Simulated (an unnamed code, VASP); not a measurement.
## VGe3: VASP beside the unnamed code

Contents of POSCAR:

```
VGe3
1.0
    4.8117550000      0.0000000000      0.0000000000
    0.0000000000      4.8117550000      0.0000000000
    0.0000000000      0.0000000000      4.8117550000
Ge V
6 2
Direct
    0.2500000000      0.0000000000      0.5000000000
    0.5000000000      0.7500000000      0.0000000000
    0.7500000000      0.0000000000      0.5000000000
    0.5000000000      0.2500000000      0.0000000000
    0.0000000000      0.5000000000      0.7500000000
    0.0000000000      0.5000000000      0.2500000000
    0.0000000000      0.0000000000      0.0000000000
    0.5000000000      0.5000000000      0.5000000000
```

File INCAR.step1:

```
SYSTEM = VGe3
  ALGO = Normal
  EDIFF = 1E-5
  ENCUT = 550
  GGA = PE
  GGA_COMPAT = .FALSE.
  ISMEAR = -1
  LASPH = .TRUE.
  LCHARG = .FALSE.
  LREAL = .FALSE.
  LWAVE = .TRUE.
  NBANDS = 65
  NELM = 120
  PREC = Accurate
  SIGMA = 0.1
```

INCAR.step2

```
SYSTEM = VGe3
  ALGO = Normal
  EDIFF = 1E-6
  ENCUT = 550
  GGA_COMPAT = .FALSE.
  ISIF = 2
  ISMEAR = -1
  ISTART = 1
  LASPH = .TRUE.
  LCHARG = .FALSE.
  LMIXTAU = .TRUE.
  LREAL = .FALSE.
  LWAVE = .FALSE.
  METAGGA = R2SCAN
  NBANDS = 65
  NELM = 120
  PREC = Accurate
  SIGMA = 0.1
```

The input KPOINTS:

```
k-points
0
G
  7 7 7
  0 0 0
```

Input for the unnamed code:

```yaml
crystal:
  lattice:
    - [4.811755, 0.0, 0.0]
    - [0.0, 4.811755, 0.0]
    - [0.0, 0.0, 4.811755]
  atoms:
    - { symbol: Ge, position: [0.25, 0.0, 0.5] }
    - { symbol: Ge, position: [0.5, 0.75, 0.0] }
    - { symbol: Ge, position: [0.75, 0.0, 0.5] }
    - { symbol: Ge, position: [0.5, 0.25, 0.0] }
    - { symbol: Ge, position: [0.0, 0.5, 0.75] }
    - { symbol: Ge, position: [0.0, 0.5, 0.25] }
    - { symbol: V, position: [0.0, 0.0, 0.0] }
    - { symbol: V, position: [0.5, 0.5, 0.5] }
  symmetry: { tolerance: 0.0003 }
kpoints:
  mp_grid: { grid: [7, 7, 7], shift: [0, 0, 0] }
  band_path:
    path:
      - [0.0, 0.0, 0.0]
      - [0.0, 0.5, 0.0]
      - [0.5, 0.5, 0.0]
      - [0.0, 0.0, 0.0]
      - [0.5, 0.5, 0.5]
      - [0.0, 0.5, 0.0]
      - [0.5, 0.5, 0.5]
      - [0.5, 0.5, 0.0]
    npoints: 8
magnetization:
  spin_polarized: false
scf:
  occupations: { method: fermi_dirac }
  lower_state_search: "off"
  max_iter: 200
hamiltonian:
  pseudopotentials: { kind: paw }
  xc: r2scan
basis:
  ecutwfc: 500
  fft_grid_basis: typed
output:
  forces: true
  stress: true
  eigenvalues: true
  bader: true
  populations: true
  elf: true
  write_potential: true
  volumetric_format: npy
  dos:
    e_range: [-12, 8]
    de: 0.05
    projected: { site_lists: { Ge: [Ge], V: [V] } }
  write_density: true
checkpoint:
  read: saved_state
```

Alike in both runs: task single point; functional r2SCAN; k mesh 7 × 7 × 7; no spin polarisation.

```csv
,VASP,unnamed code
version,VASP 6.6.1,unnamed code
potentials or method,"VASP PAW PBE potentials, release 64 (Ge_d, V_sv)",PAW plane waves
plane-wave cutoff (eV),550,500
occupations,"fermi-dirac, width 0.1 eV",fermi-dirac
valence electrons in the cell,110,110
```

|  | VASP | unnamed code | unnamed code less VASP |
| --- | --- | --- | --- |
| pressure (GPa) | 18.1 | 18.1 | -0.09 |

VASP's potentials were made for PBE, not for r2SCAN.
